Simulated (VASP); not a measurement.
# Ni (P6_3/mmc) in VASP: single point with PBE

Aim: the single point of Ni with PBE.

Everything below comes from runs of VASP 6.6.1. Logs are shortened: lines on timing, memory, paths and dates and some standing lists are left out, and cuts for length are marked.

## (1) The cell of the first run

The structure is hexagonal, space group P6_3/mmc (No. 194). The conventional cell has a = 2.558 Å, b = 2.558 Å, c = 4.005 Å, α = 90.00°, β = 90.00°, γ = 120.00°. Ni (site symmetry -6m2) has 12 Ni at 2.49 to 2.56 Å within 3.3 Å.

## (2) Single point, PBE

INCAR

```
  PREC = Accurate
  ENCUT = 520
  EDIFF = 1E-6
  ISMEAR = -1
  SIGMA = 0.1
  LREAL = False
  LASPH = True
  NELM = 60
  ALGO = Normal
  ISIF = 2
  LWAVE = False
  LCHARG = False
  GGA = PE
  NBANDS = 17
```

KPOINTS

```
Automatic mesh
0
Gamma
  15 15 8
```

POSCAR

```
Ni
1.0
    1.2790130000      2.2153140000      0.0000000000
   -1.2790130000      2.2153140000      0.0000000000
    0.0000000000      0.0000000000      4.0054760000
Ni
2
Direct
    0.3333300000      0.3333400000      0.2500000000
    0.6666600000      0.6666700000      0.7500000000
```

Potentials or basis: VASP PAW PBE potentials, release 64 (Ni).

On the command line:

```console
> cat potpaw_PBE.64/Ni/POTCAR > POTCAR
> mpirun -np 1 vasp_std > vasp.out
```

OUTCAR:

```text
PREC = Accurate
   ENCUT = 520
   EDIFF = 1E-6
   ISMEAR = -1
   LREAL = False
   LASPH = True
   NELM = 60
   ISIF = 2
   GGA = PE

 ion  position               nearest neighbor table
   1  0.333  0.333  0.250-   2 2.49   2 2.49   2 2.49   2 2.49   2 2.49   2 2.49
   2  0.667  0.667  0.750-   1 2.49   1 2.49   1 2.49   1 2.49   1 2.49   1 2.49

  LATTYP: Found a hexagonal cell.
 ALAT       =     2.5580247014
 C/A-ratio  =     1.5658472719

  Lattice vectors:

 A1 = (   1.2790130000,  -2.2153140000,   0.0000000000)
 A2 = (   1.2790130000,   2.2153140000,   0.0000000000)
 A3 = (   0.0000000000,   0.0000000000,   4.0054760000)

Analysis of symmetry for initial positions (statically):
=====================================================================
 Subroutine PRICEL returns:
 Original cell was already a primitive cell.

 Routine SETGRP: Setting up the symmetry group for a
 hexagonal supercell.

 Subroutine GETGRP returns: Found  8 space group operations
 (whereof  2 operations were pure point group operations)
 out of a pool of 24 trial point group operations.

The static configuration has the point symmetry C_2 .
 The point group associated with its full space group is D_2h.

Analysis of symmetry for dynamics (positions and initial velocities):
=====================================================================
 Subroutine PRICEL returns:
 Original cell was already a primitive cell.

 Routine SETGRP: Setting up the symmetry group for a
 hexagonal supercell.

 Subroutine GETGRP returns: Found  8 space group operations
 (whereof  2 operations were pure point group operations)
 out of a pool of 24 trial point group operations.

The dynamic configuration has the point symmetry C_2 .
 The point group associated with its full space group is D_2h.

 Subroutine INISYM returns: Found  8 space group operations
 (whereof  2 operations are pure point group operations),
 and found     1 'primitive' translations

----------------------------------------------------------------------------------------

                                     Primitive cell

  volume of cell :      22.6984

  direct lattice vectors                    reciprocal lattice vectors
     1.279013000  2.215314000  0.000000000     0.390926441  0.225701639  0.000000000
    -1.279013000  2.215314000  0.000000000    -0.390926441  0.225701639  0.000000000
     0.000000000  0.000000000  4.005476000     0.000000000  0.000000000  0.249658218

  length of vectors
     2.558024701  2.558024701  4.005476000     0.451403048  0.451403048  0.249658218

  position of ions in fractional coordinates (direct lattice)
     0.333330000  0.333340000  0.250000000
     0.666660000  0.666670000  0.750000000

  ion indices of the primitive-cell ions
   primitive index   ion index
                 1           1
                 2           2

----------------------------------------------------------------------------------------

 KPOINTS: Automatic mesh

Automatic generation of k-mesh.
 Grid dimensions read from file:
 generate k-points for:   15   15    8

 Generating k-lattice:

  Cartesian coordinates                     Fractional coordinates (reciprocal lattice)
     0.026061763  0.015046776  0.000000000     0.066666667 -0.000000000  0.000000000
    -0.026061763  0.015046776  0.000000000    -0.000000000  0.066666667  0.000000000
     0.000000000  0.000000000  0.031207277     0.000000000  0.000000000  0.125000000

  Length of vectors
     0.030093537  0.030093537  0.031207277

  Shift w.r.t. Gamma in fractional coordinates (k-lattice)
     0.000000000  0.000000000  0.000000000

 Subroutine IBZKPT returns following result:
 ===========================================

 Found    320 irreducible k-points:

 Following reciprocal coordinates:
            Coordinates               Weight
  0.000000  0.000000  0.000000      1.000000
  0.066667  0.000000  0.000000      4.000000
  0.066667  0.066667  0.000000      2.000000
  0.133333  0.000000  0.000000      4.000000
  0.133333  0.133333  0.000000      2.000000
  0.200000 -0.000000  0.000000      4.000000
[... 16 lines left out ...]
 -0.066667  0.200000  0.000000      4.000000
  0.333333  0.066667  0.000000      4.000000
 [... further k-points ...]
   k-points           NKPTS =    320   k-points in BZ     NKDIM =    320   number of bands    NBANDS=     17
   number of dos      NEDOS =    301   number of ions     NIONS =      2
   total plane-waves  NPLWV =  12000
   dimension x,y,z NGX =    20 NGY =   20 NGZ =   30
   dimension x,y,z NGXF=    40 NGYF=   40 NGZF=   60
   ions per type =               2
   NGX,Y,Z   is equivalent  to a cutoff of  13.00, 13.00, 12.45 a.u.
   NGXF,Y,Z  is equivalent  to a cutoff of  26.00, 26.00, 24.90 a.u.
 SYSTEM =  unknown system
   PREC   = accura    normal or accurate (medium, high low for compatibility)
   ISTART =      0    job   : 0-new  1-cont  2-samecut
   ICHARG =      2    charge: 1-file 2-atom 10-const
   ISPIN  =      1    spin polarized calculation?
   LNONCOLLINEAR =      F non collinear calculations
   LSORBIT =      F    spin-orbit coupling
   LASPH  =      T    aspherical Exc in radial PAW
   ENCUT  =  520.0 eV  38.22 Ry    6.18 a.u.   4.76  4.76  7.45*2*pi/ulx,y,z
   NELM   =     60;   NELMIN=  2; NELMDL= -5     # of ELM steps
   EDIFF  = 0.1E-05   stopping-criterion for ELM
   LREAL  =      F    real-space projection
   EDIFFG = 0.1E-04   stopping-criterion for IOM
   NSW    =      0    number of steps for IOM
   IBRION =     -1    ionic relax: 0-MD 1-quasi-New 2-CG
   NFREE  =      0    steps in history (QN), initial steepest desc. (CG)
   ISIF   =      2    stress and relaxation
   ISYM   =      2    0-nonsym 1-usesym 2-fastsym
   POTIM  = 0.5000    time-step for ionic-motion
   TEBEG  =    0.0;   TEEND  =   0.0 temperature during run
   PSTRESS=    0.0 pullay stress
   NELECT =      20.0000    total number of electrons
   NUPDOWN=      -1.0000    fix difference up-down
   EMIN   =  10.00;   EMAX   =-10.00  energy-range for DOS
   EFERMI =   0.00;   METHOD = LEGACY
   ISMEAR =    -1;   SIGMA  =   0.10  broadening in eV -4-tet -1-fermi 0-gaus
   EFERMI_NEDOS =   21; number of points for ismear=-14 and -15
   IALGO  =     38    algorithm
   IMIX   =      4    mixing-type and parameters
     AMIX     =   0.40;   BMIX     =  1.00
     AMIX_MAG =   1.60;   BMIX_MAG =  1.00
  volume/ion in A,a.u.               =      11.35        76.59
  Fermi-wavevector in a.u.,A,eV,Ry     =   1.569471  2.965871 33.514416  2.463240
  Thomas-Fermi vector in A             =   2.671349
   LORBIT       =      0    0 simple, 1 ext, 2 COOP (PROOUT), +10 PAW based schemes
   GGA     = PE    functional components
   LHFCALC =     F    Hartree Fock is set to
   AEXX    =    0.0000 exact exchange contribution
   IVDW    =     0    specifies the selected vdW correction
   LEPSILON=     F    determine dielectric tensor
   LRPA    =     F    only Hartree local field effects (RPA)
 non-spin polarized calculation
  energy-cutoff  :      520.00
  volume of cell :       22.70
 maximum number of plane-waves:       638
   NGX =  9   NGY =  9   NGZ = 15

 number of electron      19.9999995 magnetization

 Free energy of the ion-electron system (eV)
  ---------------------------------------------------
  ext. energy  EPLUGINS =         0.00000000
  ---------------------------------------------------
  free energy    TOTEN  =       -10.84742892 eV

  energy without entropy =      -10.64964217  energy(sigma->0) =      -10.74853554

 E-fermi :   8.6542     XC(G=0): -13.0033

 val. band max:        8.6517556625   @ k =   0.4667   0.4667   0.0000
 cond. band min:       8.6544161842   @ k =   0.4667  -0.4667   0.2500
 fundamental gap:      0.0026605217
 Fermi energy:         8.6541895122

 k-point     1 :       0.0000    0.0000    0.0000
  band No.  band energies     occupation
      1       0.0547      2.00000
      2       4.4895      2.00000
      3       6.9473      2.00000
      4       6.9473      2.00000
      5       7.0465      2.00000
      6       7.2518      2.00000
[... 9 lines left out ...]
     16      31.5745      0.00000
     17      33.2142      0.00000

 k-point     2 :       0.0667    0.0000    0.0000
  band No.  band energies     occupation
      1       0.2001      2.00000
      2       4.5736      2.00000
      3       6.8081      2.00000
      4       7.0084      2.00000
      5       7.1624      2.00000
      6       7.2251      2.00000
[... 9 lines left out ...]
     16      30.4814      0.00000
     17      33.8474      0.00000

 k-point     3 :       0.0667    0.0667    0.0000
  band No.  band energies     occupation
      1       0.2001      2.00000
      2       4.5736      2.00000
      3       6.8080      2.00000
      4       7.0084      2.00000
      5       7.1624      2.00000
      6       7.2251      2.00000
[... 9 lines left out ...]
     16      30.4814      0.00000
     17      33.8473      0.00000

 k-point     4 :       0.1333    0.0000    0.0000
  band No.  band energies     occupation
      1       0.6296      2.00000
      2       4.8019      2.00000
      3       6.5993      2.00000
      4       6.9590      2.00000
      5       7.1314      2.00000
      6       7.1851      2.00000
[... 9 lines left out ...]
     16      29.7997      0.00000
     17      33.1280      0.00000
[... 343 lines left out ...]
      1       1.8471      2.00000
      2       5.2576      2.00000
      3       6.1357      2.00000
      4       6.2483      2.00000
      5       6.9866      2.00000
      6       7.0182      2.00000
[... 9 lines left out ...]
     16      29.0880      0.00000
     17      29.6756      0.00000

 k-point    23 :      -0.0667    0.2000    0.0000
  band No.  band energies     occupation
      1       1.8471      2.00000
      2       5.2576      2.00000
      3       6.1357      2.00000
      4       6.2483      2.00000
      5       6.9866      2.00000
      6       7.0182      2.00000
[... 9 lines left out ...]
     16      29.0880      0.00000
     17      29.6756      0.00000

 k-point    24 :       0.3333    0.0667    0.0000
  band No.  band energies     occupation
      1       2.8096      2.00000
      2       5.3470      2.00000
      3       5.7551      2.00000
      4       6.1681      2.00000
      5       6.8596      2.00000
      6       7.0513      2.00000
[... 9 lines left out ...]
     16      26.5833      0.00000
     17      27.5466      0.00000

 [... further k-points ...]
[... 5 lines left out ...]
  --------------------------------------------------------------------------------------
  -------------------------------------------------------------------------------------
  Total       -1.3475089     -1.3474100     -0.1964293      0.0000000      0.0000000      0.0000000
  in kB      -95.1147421    -95.1077652    -13.8650798      0.0000000      0.0000000      0.0000000
  external PRESSURE =     -68.0291957 kB  Pullay stress =       0.0000000 kB

 VOLUME and BASIS-vectors are now :
 -----------------------------------------------------------------------------
  energy-cutoff  :      520.00
  volume of cell :       22.70
      direct lattice vectors                 reciprocal lattice vectors
     1.279013000  2.215314000  0.000000000     0.390926441  0.225701639  0.000000000
    -1.279013000  2.215314000  0.000000000    -0.390926441  0.225701639  0.000000000
     0.000000000  0.000000000  4.005476000     0.000000000  0.000000000  0.249658218

 POSITION                                       TOTAL-FORCE (eV/Angst)
 -----------------------------------------------------------------------------------
     -0.00001      1.47688      1.00137         0.000000     -0.000033      0.000000
     -0.00001      2.95374      3.00411         0.000000      0.000033     -0.000000
 -----------------------------------------------------------------------------------
    total drift:                               -0.000000      0.000000     -0.000000

  FREE ENERGIE OF THE ION-ELECTRON SYSTEM (eV)
  ---------------------------------------------------
  free  energy   TOTEN  =       -10.8474289186 eV

  energy  without entropy=      -10.6496421712  energy(sigma->0) =      -10.74853554
```

It took 39 s on 1 thread of Intel Xeon 6975P-C (Granite Rapids), shared host; peak memory 0.21 GiB.

What came out:

```yaml
Free_energy: -10.8474 eV
Pressure: -6.8 GPa
Band_gap_on_the_k_mesh: zero (band 10 reaches 8.71 eV, above the bottom of band 11 at 8.21 eV)
```

Caveat: the run has no spin polarisation.
